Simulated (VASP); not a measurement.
SiSn2Ge3:

```
CELL_PARAMETERS angstrom
4.73003 0.00000 0.00000
-2.36502 4.09633 0.00000
0.00000 0.00000 7.58968
ATOMIC_POSITIONS crystal
Si 0.00000 0.00000 0.00000
Sn 0.33333 0.66667 0.25575
Sn 0.66667 0.33333 0.74425
Ge 0.33333 0.66667 0.64600
Ge 0.66667 0.33333 0.35400
Ge 0.00000 0.00000 0.50000
```

The cell was generated, and may not be a known phase.

```yaml
Program: VASP 6.6.1
Task: relaxation of cell and atoms
Functional: PBE
Potentials_or_basis: VASP PAW PBE potentials, release 64 (Si, Sn_d, Ge_d)
Cutoff: 600 eV
k_mesh: 6 × 6 × 2
Occupations: gaussian, width 0.1 eV
Spin: no spin polarisation
```

At the start: pressure -0.5 GPa; volume 24.51 Å³/atom.

Problem. Where does the relaxation end?

Solution. Over 13 steps the energy falls by 207.9 meV/atom and the volume is 21.70 Å³/atom (-11.5 %); space group P-3m1 (No. 164, to 0.1 Å) before and after.

The path:
```
step  energy change (eV)  largest force (eV/Å)  pressure (GPa)  volume (Å³)
   1              0.0000                1.3070           -0.54       147.06
   2             -0.2457                1.2290           -0.87       145.27
   3             -0.8399                0.9580           -1.49       139.40
   4             -0.7416                0.5057            2.76       125.35
   5             -0.9932                0.8164           -0.32       132.71
   6             -1.2212                0.1624            0.23       129.10
   7             -1.2281                0.1362            0.41       128.50
   8             -1.2287                0.1475            0.46       128.26
   9             -1.2346                0.1469           -0.63       130.74
  10             -1.2350                0.1480           -0.37       130.19
  11             -1.2415                0.1116           -0.04       129.71
  12             -1.2434                0.0811            0.21       129.32
  13             -1.2475                0.0269           -0.04       130.22
```

Final structure:
```yaml
crystal:
  lattice:
    - [4.81811, 0.00000, 0.00000]
    - [-2.40906, 4.17261, 0.00000]
    - [0.00000, 0.00000, 6.47708]
  atoms:
    - { symbol: Si, position: [0.00000, 0.00000, 0.00000] }
    - { symbol: Sn, position: [0.33333, 0.66667, 0.16813] }
    - { symbol: Sn, position: [0.66667, 0.33333, 0.83187] }
    - { symbol: Ge, position: [0.33333, 0.66667, 0.63469] }
    - { symbol: Ge, position: [0.66667, 0.33333, 0.36531] }
    - { symbol: Ge, position: [0.00000, 0.00000, 0.50000] }
```

Caveat: the k points lie up to 0.49 Å⁻¹ apart in the final cell, too coarse for converged energies and pressures of a metal.

Timing: the PBE cell relaxation behind this (6 atoms in its input) took 8.1 min of wall time on one MPI rank of Intel Xeon 6975P-C (Granite Rapids). The command was `mpirun -np 1 vasp_std > vasp.out`. The host was shared with other jobs.
